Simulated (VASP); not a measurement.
Wanted: the native input for a VASP 6.6.1 run.

```
Task                               : single point
Functional                         : PBEsol-based screened hybrid with 25 % exact exchange
Potentials or basis                : VASP PAW PBE potentials, release 64 (Ru_pv)
Cutoff                             : 450 eV
k mesh                             : 6 × 6 × 3
Occupations                        : fermi-dirac, width 0.05 eV
Spin                               : no spin polarisation
Dipole correction                  : no
Grid for exact exchange (PRECFOCK) : Normal
Share of exact exchange            : 0.25
Second try                         : timeout
Further INCAR settings             : ALGO = Normal; EDIFF = 1e-06; NBANDS = 21
Screening parameter                : 0.207 1/Å
```

Crystal: Ru.

```xyz
2
Lattice="2.7058 0.0000 0.0000 -1.3529 2.3433 0.0000 0.0000 0.0000 4.2819" Properties=species:S:1:pos:R:3 pbc="T T T"
Ru    1.3529    0.7811    3.2114
Ru    0.0000    1.5622    1.0705
```

One way to write it, as run:

POSCAR

```
Ru
1.0
    2.7058000000      0.0000000000      0.0000000000
   -1.3529000000      2.3432915376      0.0000000000
    0.0000000000      0.0000000000      4.2819000000
Ru
2
Direct
    0.6666666667      0.3333333333      0.7500000000
    0.3333333333      0.6666666667      0.2500000000
```

INCAR.step1

```
ALGO = Normal ; EDIFF = 1E-5
ENCUT = 450 ; GGA = PE
GGA_COMPAT = F ; ISIF = 2
ISMEAR = -1 ; KPAR = 8
LASPH = T ; LCHARG = F
LREAL = F ; LWAVE = T
NBANDS = 21 ; NELM = 120
PREC = Accurate ; SIGMA = 0.05
```

INCAR.step2

```
AEXX = 0.25 ; ALGO = Normal
EDIFF = 1E-6 ; ENCUT = 450
GGA = PS ; GGA_COMPAT = F
HFSCREEN = 0.207 ; ISIF = 2
ISMEAR = -1 ; ISTART = 1
KPAR = 8 ; LASPH = T
LCHARG = F ; LHFCALC = T
LREAL = F ; LWAVE = F
NBANDS = 21 ; NELM = 120
PREC = Accurate ; PRECFOCK = Normal
SIGMA = 0.05
```

KPOINTS

```
k-points
0
Gamma
  6 6 3
```

Potentials or basis: VASP PAW PBE potentials, release 64 (Ru_pv).

Launch:

```sh
$ cat potpaw_PBE.64/Ru_pv/POTCAR > POTCAR
$ cp INCAR.step1 INCAR
$ mpirun -np 8 vasp_std > vasp.out
$ cp INCAR.step2 INCAR
$ mpirun -np 8 vasp_std > vasp.out
```

It gave:

- Pressure: -15.0 GPa
- Band gap on the k mesh: zero (bands 14 and 15 overlap by 3.75 eV)

Caveat: the k points lie up to 0.49 Å⁻¹ apart, too coarse for converged energies and pressures of a metal; the PAW data sets were made with another functional, which shifts forces and pressure a little.

Run time: 4.5 min on 8 MPI ranks on Intel(R) Xeon(R) Platinum 8259CL CPU @ 2.50GHz (Skylake/Cascade Lake), with other jobs on the host, peak memory 0.23 GiB a rank.
